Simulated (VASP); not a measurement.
Input of a VASP 6.6.1 run:

INCAR

```
  ALGO = Normal
  EDIFF = 1E-7
  EDIFFG = -0.005
  ENCUT = 600
  GGA = PS
  IBRION = 2
  ISIF = 3
  ISMEAR = -1
  LASPH = T
  LCHARG = F
  LREAL = F
  LWAVE = F
  NELM = 60
  NSW = 32
  PREC = Accurate
  PSTRESS = 4700.0
  SIGMA = 0.1
```

File KPOINTS:

```
k-points
0
Gamma
  20 20 11
```

File POSCAR:

```
Ge
1.0
    2.2060869133      0.0000000000      0.0000000000
   -1.1030434566      1.9105273098      0.0000000000
    0.0000000000      0.0000000000      3.6153227878
Ge
2
Direct
    0.3333333333      0.6666666667      0.2500000000
    0.6666666667      0.3333333333      0.7500000000
```

Potentials or basis: VASP PAW PBE potentials, release 64 (Ge_d).

Command:

```bash
$ cat potpaw_PBE.64/Ge_d/POTCAR > POTCAR
$ mpirun -np 1 vasp_std > vasp.out
```

(1) Predict the relaxed volume.

(2) Predict the band gap on the k mesh.

(3) Estimate the space group after relaxing (to 0.1 Å).

(4) What does it give for the relaxed cell?

## Answers

(1) 7.64 Å³/atom.

(2) zero (bands 14 and 15 overlap by 20.20 eV).

(3) P6_3/mmc (No. 194).

(4) a = 2.208 Å, b = 2.208 Å, c = 3.617 Å, α = 90.00°, β = 90.00°, γ = 120.00°.

Caveat: the cell is relaxed towards a set pressure, so the run minimises the enthalpy, not the energy; the PAW data sets were made with another functional, which shifts forces and pressure a little.

A run of the PBEsol cell relaxation behind this (2 atoms in its input) took 4.9 min (wall time) on one MPI rank of Intel Xeon Platinum 8375C (Ice Lake). The host was shared with other jobs, which can slow a run.
